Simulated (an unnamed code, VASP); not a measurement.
# F: VASP beside the unnamed code

```
CELL_PARAMETERS angstrom
2.80443 -1.66070 0.13551
2.80443 1.66070 0.13551
-1.85356 0.00000 3.37588
ATOMIC_POSITIONS crystal
F 0.08657 0.08657 0.14641
F 0.91343 0.91343 0.85359
```

Alike in both runs: task relaxation of cell and atoms; functional PBE; dispersion D3(BJ); k mesh 8 × 8 × 6; occupations gaussian, width 0.1 eV; no spin polarisation.

```csv
,VASP,unnamed code
version,VASP 6.6.1,unnamed code
potentials or method,"VASP PAW PBE potentials, release 64 (F)","scalar-relativistic, plane waves, PAW"
plane-wave cutoff (eV),600,420
valence electrons in the cell,14,14
```

|  | VASP | unnamed code | unnamed code less VASP |
| --- | --- | --- | --- |
| gap on the k mesh at the Fermi level, each at its own relaxed structure (eV) | 0.10 | 2.72 | +2.628 |
| relaxed volume (Å³/atom) | 14.48 | 16.72 | +2.243 |
| relaxed length of the cell vector where the two differ most in proportion (Å) | 3.309 | 3.941 | +0.6321 |

One of these differences is far larger than is usual between the two programs; its cause wasn't traced.

Noted on VASP's run: the standard files for N, O and F lose accuracy on very short bonds.

Time and hardware:

- unnamed code: 8.5 s of wall time on 1 thread of an Intel Xeon 6975P-C (Granite Rapids), started by `dft run input.yaml --threads 1 --pin off --max-ram 2560MiB --backend cpu --events-out ev --progress --plain --runs-dir out`.

Each run was timed once on a shared host, so it is rough. The unnamed code's time covers its whole relaxation, of 6 steps. The unnamed code was a development build.
